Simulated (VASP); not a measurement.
# InP (F-43m) in VASP: a series of runs

InP is run at these levels: PBE; tasks: single point.

Program: VASP 6.6.1. These are calculated values, not measurements. Logs are shortened: lines on timing, memory, paths and dates and some standing lists are left out, and cuts for length are marked.

**1. The cell of the first run**

The structure is cubic, space group F-43m (No. 216). The conventional cell has a = 5.960 Å, b = 5.960 Å, c = 5.960 Å, α = 90.00°, β = 90.00°, γ = 90.00°. In (site symmetry -43m) has 4 P at 2.58 Å within 3.4 Å. P (site symmetry -43m) has 4 In at 2.58 Å within 3.4 Å.

**2. Single point, PBE**

The input, INCAR:

```
ALGO     = Normal         # electronic algorithm
EDIFF    = 1E-6           # SCF threshold, eV
ENCUT    = 500            # plane-wave cutoff, eV
GGA      = PE             # functional
GGA_COMPAT= F            
ISIF     = 2              # what is computed and relaxed
ISMEAR   = 0              # smearing method
LASPH    = T              # aspherical terms in the spheres
LCHARG   = F              # write CHGCAR
LREAL    = F              # projectors in reciprocal space
LWAVE    = F              # write WAVECAR
NBANDS   = 16             # bands
NELM     = 120            # most SCF steps
PREC     = Accurate       # precision mode
SIGMA    = 0.02           # smearing width, eV
```

The input, KPOINTS:

```
k-points
0
Gamma
  8 8 8
```

The input, POSCAR:

```
InP
1.0
    0.0000000000      2.9798370961      2.9798370961
    2.9798370961      0.0000000000      2.9798370961
    2.9798370961      2.9798370961      0.0000000000
In P
1 1
Direct
    0.0000000000      0.0000000000      0.0000000000
    0.2500000000      0.2500000000      0.2500000000
```

Potentials or basis: VASP PAW PBE potentials, release 64 (In_d, P).

Run with:

```
cat potpaw_PBE.64/In_d/POTCAR potpaw_PBE.64/P/POTCAR > POTCAR
mpirun -np 1 vasp_std > vasp.out
```

OUTCAR:

```text
EDIFF = 1E-6
   ENCUT = 500
   GGA = PE
   ISIF = 2
   ISMEAR = 0
   LASPH = T
   LREAL = F
   NELM = 120
   PREC = Accurate

 ion  position               nearest neighbor table
   1  0.000  0.000  0.000-   2 2.58   2 2.58   2 2.58   2 2.58
   2  0.250  0.250  0.250-   1 2.58   1 2.58   1 2.58   1 2.58

  LATTYP: Found a face centered cubic cell.
 ALAT       =     5.9596741922

  Lattice vectors:

 A1 = (   0.0000000000,   2.9798370961,   2.9798370961)
 A2 = (   2.9798370961,   0.0000000000,   2.9798370961)
 A3 = (   2.9798370961,   2.9798370961,   0.0000000000)

Analysis of symmetry for initial positions (statically):
=====================================================================
 Subroutine PRICEL returns:
 Original cell was already a primitive cell.

 Routine SETGRP: Setting up the symmetry group for a
 face centered cubic supercell.

 Subroutine GETGRP returns: Found 24 space group operations
 (whereof 24 operations were pure point group operations)
 out of a pool of 48 trial point group operations.

The static configuration has the point symmetry T_d .

Analysis of symmetry for dynamics (positions and initial velocities):
=====================================================================
 Subroutine PRICEL returns:
 Original cell was already a primitive cell.

 Routine SETGRP: Setting up the symmetry group for a
 face centered cubic supercell.

 Subroutine GETGRP returns: Found 24 space group operations
 (whereof 24 operations were pure point group operations)
 out of a pool of 48 trial point group operations.

The dynamic configuration has the point symmetry T_d .

 Subroutine INISYM returns: Found 24 space group operations
 (whereof 24 operations are pure point group operations),
 and found     1 'primitive' translations

----------------------------------------------------------------------------------------

                                     Primitive cell

  volume of cell :      52.9185

  direct lattice vectors                    reciprocal lattice vectors
     0.000000000  2.979837096  2.979837096    -0.167794408  0.167794408  0.167794408
     2.979837096  0.000000000  2.979837096     0.167794408 -0.167794408  0.167794408
     2.979837096  2.979837096  0.000000000     0.167794408  0.167794408 -0.167794408

  length of vectors
     4.214126035  4.214126035  4.214126035     0.290628439  0.290628439  0.290628439

  position of ions in fractional coordinates (direct lattice)
     0.000000000  0.000000000  0.000000000
[... 77 lines left out ...]
   NELM   =    120;   NELMIN=  2; NELMDL= -5     # of ELM steps
   EDIFF  = 0.1E-05   stopping-criterion for ELM
   LREAL  =      F    real-space projection
   EDIFFG = 0.1E-04   stopping-criterion for IOM
   NSW    =      0    number of steps for IOM
   IBRION =     -1    ionic relax: 0-MD 1-quasi-New 2-CG
   NFREE  =      0    steps in history (QN), initial steepest desc. (CG)
   ISIF   =      2    stress and relaxation
   ISYM   =      2    0-nonsym 1-usesym 2-fastsym
   POTIM  = 0.5000    time-step for ionic-motion
   TEBEG  =    0.0;   TEEND  =   0.0 temperature during run
   PSTRESS=    0.0 pullay stress
   NELECT =      18.0000    total number of electrons
   NUPDOWN=      -1.0000    fix difference up-down
   EMIN   =  10.00;   EMAX   =-10.00  energy-range for DOS
   EFERMI =   0.00;   METHOD = LEGACY
   ISMEAR =     0;   SIGMA  =   0.02  broadening in eV -4-tet -1-fermi 0-gaus
   EFERMI_NEDOS =   21; number of points for ismear=-14 and -15
   IALGO  =     38    algorithm
   IMIX   =      4    mixing-type and parameters
     AMIX     =   0.40;   BMIX     =  1.00
     AMIX_MAG =   1.60;   BMIX_MAG =  1.00
  volume/ion in A,a.u.               =      26.46       178.56
  Fermi-wavevector in a.u.,A,eV,Ry     =   1.142781  2.159544 17.768518  1.305949
  Thomas-Fermi vector in A             =   2.279478
   LORBIT       =      0    0 simple, 1 ext, 2 COOP (PROOUT), +10 PAW based schemes
   GGA     = PE    functional components
   LHFCALC =     F    Hartree Fock is set to
   AEXX    =    0.0000 exact exchange contribution
   IVDW    =     0    specifies the selected vdW correction
   LEPSILON=     F    determine dielectric tensor
   LRPA    =     F    only Hartree local field effects (RPA)
 non-spin polarized calculation
 Gauss-broadening in eV      SIGMA  =   0.02
  energy-cutoff  :      500.00
  volume of cell :       52.92
 maximum number of plane-waves:      1363
   NGX = 15   NGY = 15   NGZ = 15

 number of electron      18.0000005 magnetization

 Free energy of the ion-electron system (eV)
  ---------------------------------------------------
  ext. energy  EPLUGINS =         0.00000000
  ---------------------------------------------------
  free energy    TOTEN  =        -8.40625186 eV

  energy without entropy =       -8.40625186  energy(sigma->0) =       -8.40625186

 E-fermi :   4.7580     XC(G=0):  -9.0627

 val. band max:        4.6563410503   @ k =   0.0000   0.0000   0.0000
 cond. band min:       5.0946452760   @ k =   0.0000   0.0000   0.0000
 fundamental gap:      0.4383042257
 Fermi energy:         4.7580064117

 k-point     1 :       0.0000    0.0000    0.0000
  band No.  band energies     occupation
      1      -9.4397      2.00000
      2      -9.4397      2.00000
      3      -9.4397      2.00000
      4      -9.3112      2.00000
      5      -9.3112      2.00000
      6      -6.5298      2.00000
[... 433 lines left out ...]
      3      -9.3820      2.00000
      4      -9.3152      2.00000
      5      -9.3001      2.00000
      6      -4.6758      2.00000
[... 8 lines left out ...]
     15      15.2248      0.00000
     16      15.7962      0.00000

 [... further k-points ...]

------------------------ aborting loop because EDIFF is reached ----------------------------------------

  FORCE on cell =-STRESS in cart. coord.  units (eV):
  Direction    XX          YY          ZZ          XY          YZ          ZX
  --------------------------------------------------------------------------------------
  -------------------------------------------------------------------------------------
  Total       -0.0207527     -0.0207527     -0.0207527      0.0000000      0.0000000     -0.0000000
  in kB       -0.6283145     -0.6283145     -0.6283145      0.0000000      0.0000000     -0.0000000
  external PRESSURE =      -0.6283145 kB  Pullay stress =       0.0000000 kB

 VOLUME and BASIS-vectors are now :
 -----------------------------------------------------------------------------
  energy-cutoff  :      500.00
  volume of cell :       52.92
      direct lattice vectors                 reciprocal lattice vectors
     0.000000000  2.979837096  2.979837096    -0.167794408  0.167794408  0.167794408
     2.979837096  0.000000000  2.979837096     0.167794408 -0.167794408  0.167794408
     2.979837096  2.979837096  0.000000000     0.167794408  0.167794408 -0.167794408

 POSITION                                       TOTAL-FORCE (eV/Angst)
 -----------------------------------------------------------------------------------
      0.00000      0.00000      0.00000        -0.000000     -0.000000     -0.000000
      1.48992      1.48992      1.48992         0.000000      0.000000      0.000000
 -----------------------------------------------------------------------------------
    total drift:                               -0.000000     -0.000000     -0.000000

  FREE ENERGIE OF THE ION-ELECTRON SYSTEM (eV)
  ---------------------------------------------------
  free  energy   TOTEN  =        -8.4062518624 eV

  energy  without entropy=       -8.4062518624  energy(sigma->0) =       -8.40625186
```

stdout:

```text
POSCAR found type information on POSCAR InP
 POSCAR found :  2 types and       2 ions
 scaLAPACK will be used
 LDA part: xc-table for (Slater+PW92), standard interpolation
 POSCAR, INCAR and KPOINTS ok, starting setup
 FFT: planning ... GRIDC
 FFT: planning ... GRID_SOFT
 FFT: planning ... GRID
 WAVECAR not read
 entering main loop
```

It took 15 s on 1 thread of Intel Xeon (Emerald Rapids), shared host; peak memory 0.18 GiB.

Results:

| Quantity | Value |
| --- | --- |
| Free energy | -8.4063 eV |
| Pressure | -0.1 GPa |
| Band gap on the k mesh | 0.44 eV |

Caveat: semilocal functionals underestimate gaps, and a narrow one can read as zero; spin-orbit coupling is left out, which moves the levels of the heavy elements.

**3. Single point, PBE**

The input, INCAR:

```
SYSTEM = InP
ALGO = Normal
EDIFF = 1E-6
ENCUT = 500
GGA = PE
GGA_COMPAT = .FALSE.
ISIF = 2
ISMEAR = 0
LASPH = .TRUE.
LCHARG = .TRUE.
LELF = .TRUE.
LREAL = .FALSE.
LVHAR = .TRUE.
LWAVE = .FALSE.
NBANDS = 16
NELM = 120
PREC = Accurate
SIGMA = 0.02
```

The input, KPOINTS:

```
k-points
0
G
  10 10 10
  0 0 0
```

POSCAR is that of step 2.

Potentials or basis: VASP PAW PBE potentials, release 64 (In_d, P).

Run with:

```
cat potpaw_PBE.64/In_d/POTCAR potpaw_PBE.64/P/POTCAR > POTCAR
mpirun -np 1 vasp_std > vasp.out
```

Wall time 20 s (1 thread of Intel Xeon 8481C, shared host); peak memory 0.19 GiB.

Results (log left out):

- Free energy: -8.4080 eV
- Pressure: -0.1 GPa
- Band gap on the k mesh: 0.44 eV

Levels at points of the mesh, in eV from the valence-band top:
| k point | band 7 | band 8 | band 9 | band 10 | band 11 | band 12 |
| --- | --- | --- | --- | --- | --- | --- |
| (0.00, 0.00, 0.00) | 0.00 | 0.00 | 0.00 | 0.44 | 4.09 | 4.09 |
| (0.50, 0.00, 0.00) | -5.47 | -0.90 | -0.90 | 1.38 | 4.80 | 4.80 |
| (0.50, 0.50, 0.00) | -5.54 | -2.16 | -2.16 | 1.85 | 2.26 | 8.91 |

Caveat: semilocal functionals underestimate gaps, and a narrow one can read as zero; spin-orbit coupling is left out, which moves the levels of the heavy elements.
